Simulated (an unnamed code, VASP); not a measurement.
**Te in VASP and in the unnamed code**

```
Te
1.0
     4.45400    0.00000    0.00000
    -2.22700    3.85728    0.00000
     0.00000    0.00000    5.92400
Te
3
Direct
  0.73100 0.73100 0.00000
  0.00000 0.26900 0.66667
  0.26900 0.00000 0.33333
```

Alike in both runs: task relaxation of cell and atoms; functional RPBE; k mesh 7 × 7 × 5; occupations fermi-dirac, width 0.05 eV; no spin polarisation.

```csv
,VASP,unnamed code
version,VASP 6.6.1,unnamed code
potentials or method,"VASP PAW PBE potentials, release 64 (Te)",unnamed-code PAW
plane-wave cutoff (eV),600,420
valence electrons in the cell,18,48
```

```csv
,VASP,unnamed code,unnamed code less VASP
"gap on the k mesh at the Fermi level, each at its own relaxed structure (eV)",1.65,1.65,-0.003
relaxed volume (Å³/atom),72.25,70.82,-1.420
relaxed length of the cell vector where the two differ most in proportion (Å),6.595,6.523,-0.0715
```

VASP's potentials were made for PBE, not for RPBE. VASP's potentials hold 18 valence electrons a cell and the unnamed code's 48, so a difference there can come from the potentials and not from the codes.

Neither program's run includes spin-orbit coupling. Noted on VASP's run: the volume moved by over 15 %. Noted on the unnamed code's run: the volume moved by over 15 %; odd divisions of the mesh miss points on the zone boundary, where band edges often lie, so the gap on the mesh can be too wide; the plane-wave basis is chosen anew once the cell has moved, so the energies of steps on either side of that aren't comparable.

How long it took:

- unnamed code: 277 s of wall time on 2 threads of an Intel Xeon at 2.7 GHz, started by `dft run input.yaml --threads 2 --pin off --max-ram 5632MiB --backend cpu --events-out ev --progress --plain --runs-dir out`.

Each time is that of a single run on a host shared with other jobs, which can slow it. The unnamed code's time covers its whole relaxation, of 35 steps. The unnamed code was a development build. These times show the scale of the cost.
